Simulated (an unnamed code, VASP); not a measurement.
# One calculation of Rb2CoO2, two programs

File INCAR:

```
SYSTEM = Rb2CoO2
PREC     = Accurate       ! precision mode
ENCUT    = 520            ! plane-wave cutoff, eV
EDIFF    = 1E-6           ! SCF threshold, eV
ISMEAR   = -1             ! smearing method
SIGMA    = 0.1            ! smearing width, eV
LREAL    = .FALSE.        ! projectors in reciprocal space
LASPH    = .TRUE.         ! aspherical terms in the spheres
NELM     = 80             ! most SCF steps
ALGO     = Normal         ! electronic algorithm
ISIF     = 2              ! what is computed and relaxed
LWAVE    = .FALSE.        ! write WAVECAR
LCHARG   = .FALSE.        ! write CHGCAR
GGA      = PE             ! functional
NBANDS   = 28             ! bands
```

File KPOINTS:

```
Automatic mesh
0
G
  5 5 5
  0 0 0
```

File POSCAR:

```
Rb2CoO2
1.0
    0.0000000000      4.2292600000      0.0000000000
    4.2292600000      0.0000000000      0.0000000000
    2.1146300000      2.1146300000     -6.6728100000
Rb O Co
2 2 1
Direct
    0.3451000000      0.3451000000      0.3098000000
    0.6549000000      0.6549000000      0.6902000000
    0.1273000000      0.1273000000      0.7454000000
    0.8727000000      0.8727000000      0.2546000000
    0.0000000000      0.0000000000      0.0000000000
```

Input for the unnamed code:

```yaml
crystal:
  lattice:
    - [0.0, 4.22926, 0.0]
    - [4.22926, 0.0, 0.0]
    - [2.11463, 2.11463, -6.67281]
  atoms:
    - { symbol: Rb, position: [0.3451, 0.3451, 0.3098] }
    - { symbol: Rb, position: [0.6549, 0.6549, 0.6902] }
    - { symbol: O, position: [0.1273, 0.1273, 0.7454] }
    - { symbol: O, position: [0.8727, 0.8727, 0.2546] }
    - { symbol: Co, position: [0.0, 0.0, 0.0] }
  symmetry: { tolerance: 0.0003 }
kpoints:
  mp_grid: { grid: [5, 5, 5], shift: [0, 0, 0] }
magnetization:
  spin_polarized: false
scf:
  occupations: { method: fermi_dirac }
hamiltonian:
  pseudopotentials: { kind: paw }
  xc: pbe
basis:
  ecutwfc: 420
output:
  forces: true
  stress: true
  eigenvalues: true
```

Alike in both runs: task single point; functional PBE; k mesh 5 × 5 × 5; no spin polarisation.

|  | VASP | unnamed code |
| --- | --- | --- |
| version | VASP 6.6.1 | unnamed code |
| potentials or method | VASP PAW PBE potentials, release 64 (Rb_sv, O, Co) | PAW plane waves |
| plane-wave cutoff (eV) | 520 | 420 |
| occupations | fermi-dirac, width 0.1 eV | fermi-dirac |
| valence electrons in the cell | 39 | 47 |

```tsv
	VASP	unnamed code	unnamed code less VASP
gap on the k mesh at the Fermi level (eV)	none	none	-
pressure (GPa)	-1.1	-1.1	+0.01
traceless stress, the component that is largest in VASP (GPa)	-2.25	-2.29	-0.033
rms of the force components (eV/Å)	0.240	0.241	+0.0008
```

Atom by atom the forces differ by 0.001 eV/Å (rms over components). A gap of «none» marks a metal or a gap that the smearing closes. VASP's potentials hold 39 valence electrons a cell and the unnamed code's 47, so a difference there can come from the potentials and not from the codes.

Time and hardware:

- unnamed code: 3 s of wall time on 1 thread of an Intel Xeon Platinum 8375C (Ice Lake), started by `dft run input.yaml --threads 1 --pin off --max-ram 2560MiB --backend cpu --events-out ev --progress --plain --runs-dir out`.

Each time is that of a single run on a shared host, so it is rough. A time includes anything else that the run computed. The unnamed code was a development build.
